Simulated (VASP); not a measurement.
Input of a VASP 6.6.1 run:

POSCAR

```
MgSe
1.0
    0.0000000000      2.9735414851      2.9735414851
    2.9735414851      0.0000000000      2.9735414851
    2.9735414851      2.9735414851      0.0000000000
Mg Se
1 1
Direct
    0.0000000000      0.0000000000      0.0000000000
    0.2500000000      0.2500000000      0.2500000000
```

INCAR.step1

```
PREC = Accurate ; ENCUT = 660
ISMEAR = 0 ; SIGMA = 0.01
LREAL = F ; LASPH = T
NELM = 120 ; NBANDS = 11
GGA = PE ; ALGO = Normal
EDIFF = 1E-5 ; LWAVE = T
LCHARG = F ; GGA_COMPAT = F
```

INCAR.step2

```
PREC = Accurate ; ENCUT = 660
EDIFF = 1E-6 ; ISMEAR = 0
SIGMA = 0.01 ; LREAL = F
LASPH = T ; NELM = 120
ALGO = Normal ; ISIF = 2
LWAVE = F ; LCHARG = F
METAGGA = R2SCAN ; LMIXTAU = T
NBANDS = 11 ; ISTART = 1
GGA_COMPAT = F
```

Contents of KPOINTS:

```
regular mesh
0
Gamma
  6 6 6
```

Potentials or basis: VASP PAW PBE potentials, release 64 (Mg, Se).

Run with:

```sh
$ cat potpaw_PBE.64/Mg/POTCAR potpaw_PBE.64/Se/POTCAR > POTCAR
$ cp INCAR.step1 INCAR
$ mpirun -np 1 vasp_std > vasp.out
$ cp INCAR.step2 INCAR
$ mpirun -np 1 vasp_std > vasp.out
```

(1) Estimate the band gap on the k mesh.

(2) What does it give for the pressure?

Results:

(1) 3.32 eV.

(2) -0.2 GPa.

Caveat: the PAW data sets were made with another functional, which shifts forces and pressure a little.

Cost: the r2SCAN single point behind this (2 atoms in its input) took 35 s of wall time on one MPI rank of Intel Xeon 6975P-C (Granite Rapids). The host was shared, so the time is rough.
